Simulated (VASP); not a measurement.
# Bi4Te3 (Cm) in VASP: notebook

The runs below take Bi4Te3 through single point, with PBEsol.

Program: VASP 6.6.1. These are calculated values, not measurements. Logs are shortened: lines on timing, memory, paths and dates and some standing lists are left out, and cuts for length are marked.

**1. The cell of the first run**

It takes space group Cm (No. 8, monoclinic). Conventional cell: a = 7.687 Å, b = 4.438 Å, c = 14.202 Å, α = 90.00°, β = 103.03°, γ = 90.00°. Within 4.2 Å of Bi (site symmetry m) lie 6 Te at 3.08 to 3.23 Å and 1 Bi at 4.16 Å. Bi (site symmetry m) has 6 Te at 3.08 to 3.23 Å within 4.1 Å. Bi (site symmetry m) has 4 Bi at 3.05 to 4.16 Å and 3 Te at 3.34 to 4.01 Å within 4.2 Å. Bi (site symmetry m) has 3 Bi at 3.05 Å and 4 Te at 3.52 to 4.12 Å within 4.2 Å. Te (site symmetry m) has 6 Bi at 3.23 Å and 12 Te at 4.44 to 4.48 Å within 4.5 Å. Te (site symmetry m) has 7 Bi at 3.08 to 4.12 Å within 4.2 Å. Within 4.1 Å of Te (site symmetry m) lie 6 Bi at 3.08 to 3.52 Å.

**2. Single point, PBEsol (the part above a cut slid along it)**

INCAR

```
PREC = Accurate
ENCUT = 520
EDIFF = 1E-6
ISMEAR = 0
SIGMA = 0.03
LREAL = False
LASPH = True
NELM = 60
ALGO = Normal
ISIF = 2
LWAVE = False
LCHARG = True
GGA = PS
LELF = True
LVHAR = True
NBANDS = 48
```

KPOINTS

```
regular mesh
0
Gamma
  9 9 3
```

POSCAR

```
Bi4Te3
1.0
   -4.4380881407      0.0000000000      0.0000000000
   -2.2190440703     -3.8434970741      0.0000000000
   -2.7738050880     -1.6014571142     13.8358172674
Bi Te
4 3
Direct
    0.1219118800      0.1219118800      0.7897314881
   -0.0925618800     -0.0925618800      0.5044685119
    0.0813724256      0.0813724256      0.0870261786
    0.6979775744      0.6979775744      0.2071738214
   -0.4853250000     -0.4853250000      0.6471000000
   -0.2627838665     -0.2627838665      0.9130012797
    0.2921338665      0.2921338665      0.3811987203
```

Potentials or basis: VASP PAW PBE potentials, release 64 (Bi_d, Te).

Command:

```
$ cat potpaw_PBE.64/Bi_d/POTCAR potpaw_PBE.64/Te/POTCAR > POTCAR
$ mpirun -np 1 vasp_std > vasp.out
```

OUTCAR:

```text
PREC = Accurate
   ENCUT = 520
   EDIFF = 1E-6
   ISMEAR = 0
   LREAL = False
   LASPH = True
   NELM = 60
   ISIF = 2
   GGA = PS

 ion  position               nearest neighbor table
   1  0.122  0.122  0.790-   6 3.08   6 3.08   6 3.08   5 3.23   5 3.23   5 3.23
   2  0.907  0.907  0.504-   7 3.08   7 3.08   7 3.08   5 3.23   5 3.23   5 3.23
   3  0.081  0.081  0.087-   4 3.05   4 3.05   4 3.05   6 3.34   6 3.34
   4  0.698  0.698  0.207-   3 3.05   3 3.05   3 3.05   7 3.52   7 3.52   7 3.52
   5  0.515  0.515  0.647-   1 3.23   2 3.23   2 3.23   1 3.23   2 3.23   1 3.23
   6  0.737  0.737  0.913-   1 3.08   1 3.08   1 3.08   3 3.34   3 3.34
   7  0.292  0.292  0.381-   2 3.08   2 3.08   2 3.08   4 3.52   4 3.52   4 3.52

  LATTYP: Found a base centered monoclinic cell.
 ALAT       =     7.6869941481
 B/A-ratio  =     0.5773502692
 C/A-ratio  =     1.8474981684
 COS(beta)  =    -0.2255302191

  Lattice vectors:

 A1 = (   4.4380881407,   0.0000000000,   0.0000000000)
 A2 = (   2.2190440703,   3.8434970741,   0.0000000000)
 A3 = (  -2.7738050880,  -1.6014571142,  13.8358172674)

Analysis of symmetry for initial positions (statically):
=====================================================================
 Subroutine PRICEL returns:
 Original cell was already a primitive cell.

 Routine SETGRP: Setting up the symmetry group for a
 base centered monoclinic supercell.

 Subroutine GETGRP returns: Found  2 space group operations
 (whereof  2 operations were pure point group operations)
 out of a pool of  4 trial point group operations.

The static configuration has the point symmetry C_1h.

Analysis of symmetry for dynamics (positions and initial velocities):
=====================================================================
 Subroutine PRICEL returns:
 Original cell was already a primitive cell.

 Routine SETGRP: Setting up the symmetry group for a
 base centered monoclinic supercell.

 Subroutine GETGRP returns: Found  2 space group operations
 (whereof  2 operations were pure point group operations)
 out of a pool of  4 trial point group operations.

The dynamic configuration has the point symmetry C_1h.

 Subroutine INISYM returns: Found  2 space group operations
 (whereof  2 operations are pure point group operations),
 and found     1 'primitive' translations

----------------------------------------------------------------------------------------

                                     Primitive cell

  volume of cell :     236.0083

  direct lattice vectors                    reciprocal lattice vectors
    -4.438088141  0.000000000  0.000000000    -0.225322249  0.130089861 -0.030115074
    -2.219044070 -3.843497074  0.000000000     0.000000000 -0.260179722 -0.030115074
    -2.773805088 -1.601457114 13.835817267     0.000000000  0.000000000  0.072276179

  length of vectors
     4.438088141  4.438088141 14.201707609     0.261916791  0.261916791  0.072276179

  position of ions in fractional coordinates (direct lattice)
     0.121911880  0.121911880  0.789731488
     0.907438120  0.907438120  0.504468512
     0.081372426  0.081372426  0.087026179
     0.697977574  0.697977574  0.207173821
     0.514675000  0.514675000  0.647100000
     0.737216133  0.737216133  0.913001280
     0.292133867  0.292133867  0.381198720

  ion indices of the primitive-cell ions
   primitive index   ion index
                 1           1
                 2           2
                 3           3
                 4           4
                 5           5
                 6           6
                 7           7

----------------------------------------------------------------------------------------

 KPOINTS: regular mesh

Automatic generation of k-mesh.
 Grid dimensions read from file:
 generate k-points for:    9    9    3

 Generating k-lattice:

  Cartesian coordinates                     Fractional coordinates (reciprocal lattice)
    -0.025035805  0.014454429 -0.003346119     0.111111111 -0.000000000 -0.000000000
[... 48 lines left out ...]
   LRPA    =     F    only Hartree local field effects (RPA)
 non-spin polarized calculation
 Gauss-broadening in eV      SIGMA  =   0.03
  energy-cutoff  :      520.00
  volume of cell :      236.01
 maximum number of plane-waves:      6377
 NGX is ok and might be reduce to    36

 number of electron      78.0000003 magnetization

 Free energy of the ion-electron system (eV)
  ---------------------------------------------------
  ext. energy  EPLUGINS =         0.00000000
  ---------------------------------------------------
  free energy    TOTEN  =       -28.67582530 eV

  energy without entropy =      -28.67580134  energy(sigma->0) =      -28.67581332

 E-fermi :   6.5644     XC(G=0):  -9.6168

 val. band max:        6.5111341964   @ k =   0.1111   0.0000   0.0000
 cond. band min:       6.6175669432   @ k =   0.1111   0.0000   0.0000
 fundamental gap:      0.1064327468
 Fermi energy:         6.5643504308

 k-point     1 :       0.0000    0.0000    0.0000
  band No.  band energies     occupation
      1     -16.9145      2.00000
      2     -16.9068      2.00000
      3     -16.8981      2.00000
      4     -16.8941      2.00000
      5     -16.8902      2.00000
      6     -16.8636      2.00000
[... 40 lines left out ...]
     47       8.6461      0.00000
     48       8.7834      0.00000

 k-point     2 :       0.1111    0.0000    0.0000
  band No.  band energies     occupation
      1     -16.9142      2.00000
      2     -16.9067      2.00000
      3     -16.8977      2.00000
      4     -16.8949      2.00000
      5     -16.8896      2.00000
      6     -16.8636      2.00000
[... 40 lines left out ...]
     47       8.9471      0.00000
     48       9.1230      0.00000

 k-point     3 :       0.2222    0.0000   -0.0000
  band No.  band energies     occupation
      1     -16.9146      2.00000
      2     -16.9061      2.00000
      3     -16.8975      2.00000
      4     -16.8955      2.00000
      5     -16.8878      2.00000
      6     -16.8657      2.00000
[... 1060 lines left out ...]
     47      10.5230      0.00000
     48      10.8431      0.00000

 k-point    24 :       0.4444    0.4444    0.0000
  band No.  band energies     occupation
      1     -16.9237      2.00000
      2     -16.8973      2.00000
      3     -16.8952      2.00000
      4     -16.8929      2.00000
      5     -16.8895      2.00000
      6     -16.8727      2.00000
[... 40 lines left out ...]
     47       9.9428      0.00000
     48       9.9566      0.00000

 [... further k-points ...]

------------------------ aborting loop because EDIFF is reached ----------------------------------------

  FORCE on cell =-STRESS in cart. coord.  units (eV):
  Direction    XX          YY          ZZ          XY          YZ          ZX
  --------------------------------------------------------------------------------------
  -------------------------------------------------------------------------------------
  Total       -0.0658181      0.2702640      2.0946282     -0.2910556     -0.1343270     -0.2326610
  in kB       -0.4468157      1.8347272     14.2196935     -1.9758741     -0.9118987     -1.5794538
  external PRESSURE =       5.2025350 kB  Pullay stress =       0.0000000 kB

 VOLUME and BASIS-vectors are now :
 -----------------------------------------------------------------------------
  energy-cutoff  :      520.00
  volume of cell :      236.01
      direct lattice vectors                 reciprocal lattice vectors
    -4.438088141  0.000000000  0.000000000    -0.225322249  0.130089861 -0.030115074
    -2.219044070 -3.843497074  0.000000000     0.000000000 -0.260179722 -0.030115074
    -2.773805088 -1.601457114 13.835817267     0.000000000  0.000000000  0.072276179

 POSITION                                       TOTAL-FORCE (eV/Angst)
 -----------------------------------------------------------------------------------
     -3.00214     -1.73329     10.92658        -0.067908     -0.039207     -0.302270
     -7.44023     -4.29562      6.97973        -0.015601     -0.009007     -0.031626
     -0.78310     -0.45212      1.20408         0.017898      0.010333      0.352924
     -5.22119     -3.01445      2.86642         0.008667      0.005004      0.296706
     -5.22119     -3.01445      8.95316         0.029341      0.016940      0.090009
     -7.44023     -4.29562     12.63212         0.021984      0.012692     -0.359021
     -3.00214     -1.73329      5.27420         0.005619      0.003244     -0.046720
 -----------------------------------------------------------------------------------
    total drift:                                0.000049      0.000028     -0.000267

  FREE ENERGIE OF THE ION-ELECTRON SYSTEM (eV)
  ---------------------------------------------------
  free  energy   TOTEN  =       -28.6758253007 eV

  energy  without entropy=      -28.6758013414  energy(sigma->0) =      -28.67581332
```

It took 7.2 min on 1 thread of Intel Xeon 6975P-C (Granite Rapids), shared host; peak memory 0.77 GiB.

What came out:

```yaml
Free_energy: -28.6758 eV
Pressure: 0.5 GPa
Largest_force: 0.360 eV/Å
Band_gap_on_the_k_mesh: 0.11 eV
```

Forces in eV/Å, atoms in the order of the input:
```
Bi  -0.068 -0.039 -0.302
Bi  -0.016 -0.009 -0.032
Bi   0.018  0.010  0.353
Bi   0.009  0.005  0.297
Te   0.029  0.017  0.090
Te   0.022  0.013 -0.359
Te   0.006  0.003 -0.047
```

Caveat: the cell differs from its parent crystal (the part above a cut slid along it); the PAW data sets were made with another functional, which shifts forces and pressure a little; spin-orbit coupling is left out, which moves the levels of the heavy elements. A k mesh can miss the band edges.

**3. Single point, PBEsol (the part above a cut slid along it)**

INCAR

```
ALGO     = Normal         # electronic algorithm
EDIFF    = 1E-6           # SCF threshold, eV
ENCUT    = 520            # plane-wave cutoff, eV
GGA      = PS             # functional
ISIF     = 2              # what is computed and relaxed
ISMEAR   = 0              # smearing method
LASPH    = T              # aspherical terms in the spheres
LCHARG   = T              # write CHGCAR
LELF     = T              # ELF
LREAL    = F              # projectors in reciprocal space
LVHAR    = T            
LWAVE    = F              # write WAVECAR
NBANDS   = 48             # bands
NELM     = 80             # most SCF steps
PREC     = Accurate       # precision mode
SIGMA    = 0.03           # smearing width, eV
```

KPOINTS

```
k-points
0
Gamma
  9 9 3
```

POSCAR

```
Bi4Te3
1.0
   -4.4380881407      0.0000000000      0.0000000000
   -2.2190440703     -3.8434970741      0.0000000000
   -3.8835490275     -2.2421680765     13.8358172674
Bi Te
4 3
Direct
   -0.0097363591     -0.0097363591      0.7897314881
   -0.1766567809     -0.1766567809      0.5044685119
    0.0668651616      0.0668651616      0.0870261786
    0.6634416984      0.6634416984      0.2071738214
   -0.5931965700     -0.5931965700      0.6471000000
   -0.4149811799     -0.4149811799      0.9130012797
    0.2285880399      0.2285880399      0.3811987203
```

Potentials or basis: VASP PAW PBE potentials, release 64 (Bi_d, Te).

Command:

```
$ cat potpaw_PBE.64/Bi_d/POTCAR potpaw_PBE.64/Te/POTCAR > POTCAR
$ mpirun -np 1 vasp_std > vasp.out
```

It took 6.9 min on 1 thread of Intel Xeon 6975P-C (Granite Rapids), shared host; peak memory 0.77 GiB.

The run converged. Its results:

```
Free energy            : -28.8529 eV
Pressure               : 0.2 GPa
Largest force          : 0.226 eV/Å
Band gap on the k mesh : 0.25 eV (least direct gap 0.26 eV)
```

Forces in eV/Å, atoms in the order of the input:
```
Bi  -0.041 -0.024 -0.079
Bi  -0.044 -0.026  0.000
Bi  -0.084 -0.049  0.172
Bi  -0.073 -0.042  0.064
Te   0.059  0.034  0.015
Te   0.146  0.084 -0.150
Te   0.037  0.022 -0.021
```

Stress tensor (GPa, compression positive):
```
-0.07 -0.37 -0.69
-0.37  0.35 -0.40
-0.69 -0.40  0.45
```

Levels at points of the mesh, in eV from the valence-band top:
| k point | band 37 | band 38 | band 39 | band 40 | band 41 | band 42 |
| --- | --- | --- | --- | --- | --- | --- |
| (0.00, 0.00, 0.00) | -0.52 | -0.44 | -0.33 | 0.48 | 0.69 | 0.92 |

Caveat: the cell differs from its parent crystal (the part above a cut slid along it); the PAW data sets were made with another functional, which shifts forces and pressure a little; spin-orbit coupling is left out, which moves the levels of the heavy elements. A k mesh can miss the band edges.

**4. Single point, PBEsol (the part above a cut slid along it)**

INCAR

```
SYSTEM = Bi4Te3
PREC     = Accurate       ! precision mode
ENCUT    = 520            ! plane-wave cutoff, eV
EDIFF    = 1E-6           ! SCF threshold, eV
ISMEAR   = 0              ! smearing method
SIGMA    = 0.03           ! smearing width, eV
LREAL    = .FALSE.        ! projectors in reciprocal space
LASPH    = .TRUE.         ! aspherical terms in the spheres
NELM     = 80             ! most SCF steps
ALGO     = Fast           ! electronic algorithm
ISIF     = 2              ! what is computed and relaxed
LWAVE    = .FALSE.        ! write WAVECAR
LCHARG   = .FALSE.        ! write CHGCAR
GGA      = PS             ! functional
NBANDS   = 48             ! bands
```

KPOINTS

```
regular mesh
0
G
  9 9 3
  0 0 0
```

POSCAR

```
Bi4Te3
1.0
   -4.4380881407      0.0000000000      0.0000000000
   -2.2190440703     -3.8434970741      0.0000000000
    1.1093001307      0.6404547291     13.8358172674
Bi Te
4 3
Direct
    0.5825622570      0.5825622570      0.7897314881
    0.2016946030      0.2016946030      0.5044685119
    0.1321347956      0.1321347956      0.0870261786
    0.8188220644      0.8188220644      0.2071738214
   -0.1078715700     -0.1078715700      0.6471000000
    0.2697697799      0.2697697799      0.9130012797
    0.5144870801      0.5144870801      0.3811987203
```

Command:

```
$ cat potpaw_PBE.64/Bi_d/POTCAR potpaw_PBE.64/Te/POTCAR > POTCAR
$ mpirun -np 1 vasp_std > vasp.out
```

Run time: 7.3 min. Hardware: 1 thread of Intel Xeon 6975P-C (Granite Rapids), shared host; peak memory 0.77 GiB.

The run converged. Its results:

* Free energy: -28.1648 eV
* Pressure: 2.1 GPa
* Largest force: 2.373 eV/Å
* Band gap on the k mesh: zero (bands 39 and 40 overlap by 0.13 eV)

Forces on the atoms (eV/Å):
```
Bi  -0.060 -0.034 -0.384
Bi   0.113  0.066  0.016
Bi   0.910  0.525  2.128
Bi   0.261  0.151  0.246
Te  -0.115 -0.066  0.064
Te  -0.988 -0.571 -1.970
Te  -0.122 -0.071 -0.099
```

Stress tensor (GPa, compression positive):
```
1.66 1.16 3.03
1.16 0.32 1.75
3.03 1.75 4.27
```

Levels at points of the mesh, in eV from the Fermi level:
| k point | band 36 | band 37 | band 38 | band 39 | band 40 | band 41 | band 42 | band 43 |
| --- | --- | --- | --- | --- | --- | --- | --- | --- |
| (0.00, 0.00, 0.00) | -1.76 | -0.90 | -0.73 | -0.49 | 0.03 | 0.13 | 0.53 | 1.15 |

Caveat: the cell differs from its parent crystal (the part above a cut slid along it); the PAW data sets were made with another functional, which shifts forces and pressure a little; spin-orbit coupling is left out, which moves the levels of the heavy elements.

**5. Single point, PBEsol (the part above a cut slid along it)**

INCAR

```
SYSTEM = Bi4Te3
ALGO = Fast
EDIFF = 1E-6
ENCUT = 520
GGA = PS
ISIF = 2
ISMEAR = 0
LASPH = .TRUE.
LCHARG = .FALSE.
LREAL = .FALSE.
LWAVE = .FALSE.
NBANDS = 48
NELM = 80
PREC = Accurate
SIGMA = 0.03
```

KPOINTS

```
k-points
0
G
  9 9 3
  0 0 0
```

POSCAR

```
Bi4Te3
1.0
   -4.4380881407      0.0000000000      0.0000000000
   -2.2190440703     -3.8434970741      0.0000000000
    0.5547610176      0.3202914229     13.8358172674
Bi Te
4 3
Direct
    0.5167776240      0.5167776240      0.7897314881
    0.1596723760      0.1596723760      0.5044685119
    0.1248855149      0.1248855149      0.0870261786
    0.8015644851      0.8015644851      0.2071738214
   -0.1617750000     -0.1617750000      0.6471000000
    0.1937167733      0.1937167733      0.9130012797
    0.4827332267      0.4827332267      0.3811987203
```

Command:

```
$ cat potpaw_PBE.64/Bi_d/POTCAR potpaw_PBE.64/Te/POTCAR > POTCAR
$ mpirun -np 1 vasp_std > vasp.out
```

Run time: 8.9 min. Hardware: 1 thread of Intel Xeon 6975P-C (Granite Rapids), shared host; peak memory 0.77 GiB.

Results (log left out):

- Free energy: -27.1266 eV
- Pressure: 4.4 GPa
- Largest force: 5.578 eV/Å
- Band gap on the k mesh: zero (bands 39 and 40 overlap by 0.14 eV)

Forces in eV/Å, atoms in the order of the input:
```
Bi  -0.073 -0.042 -0.727
Bi   0.088  0.051  0.081
Bi   1.157  0.668  5.416
Bi   0.217  0.125  0.543
Te  -0.079 -0.046  0.123
Te  -1.208 -0.697 -5.174
Te  -0.101 -0.058 -0.262
```

Stress tensor (GPa, compression positive):
```
 1.79  0.78  3.09
 0.78  0.89  1.78
 3.09  1.78 10.50
```

Levels at points of the mesh, in eV from the Fermi level:
```csv
k point,band 35,band 36,band 37,band 38,band 39,band 40,band 41,band 42,band 43,band 44
"(0.00, 0.00, 0.00)",-1.94,-1.91,-0.94,-0.82,-0.53,-0.10,-0.03,0.37,1.25,1.29
```

Caveat: the cell differs from its parent crystal (the part above a cut slid along it); the stress differs along the axes, from 1 to 11 GPa; the PAW data sets were made with another functional, which shifts forces and pressure a little; spin-orbit coupling is left out, which moves the levels of the heavy elements.

**6. The runs side by side**

```csv
cell,gap on the mesh (eV),pressure (GPa),largest force (eV/Å)
"a = 4.438, b = 4.438, c = 14.202 Å, angles 78.7, 78.7, 60.0°, 7 atoms",0.11,0.5,0.36
"a = 4.438, b = 4.438, c = 14.544 Å, angles 74.5, 74.5, 60.0°, 7 atoms",0.25,0.2,0.23
"a = 4.438, b = 4.438, c = 13.895 Å, angles 94.6, 94.6, 60.0°, 7 atoms",none,2.1,2.37
"a = 4.438, b = 4.438, c = 13.851 Å, angles 92.3, 92.3, 60.0°, 7 atoms",none,4.4,5.58
```

Alike in all rows: task single point; level PBEsol; potentials or basis VASP PAW PBE potentials, release 64 (Bi_d, Te); no spin polarisation; k mesh 9 × 9 × 3; cutoff (eV) 520; smearing gaussian 0.03 eV.

Caveats: the PAW data sets were made with another functional, which shifts forces and pressure a little; spin-orbit coupling is left out, which moves the levels of the heavy elements; the stress differs along the axes, from 1 to 11 GPa (at least some runs).

Absolute energies hang on the potentials; compare differences alone.

The gap in the log of VASP goes by the Fermi energy; the results here count the filled bands.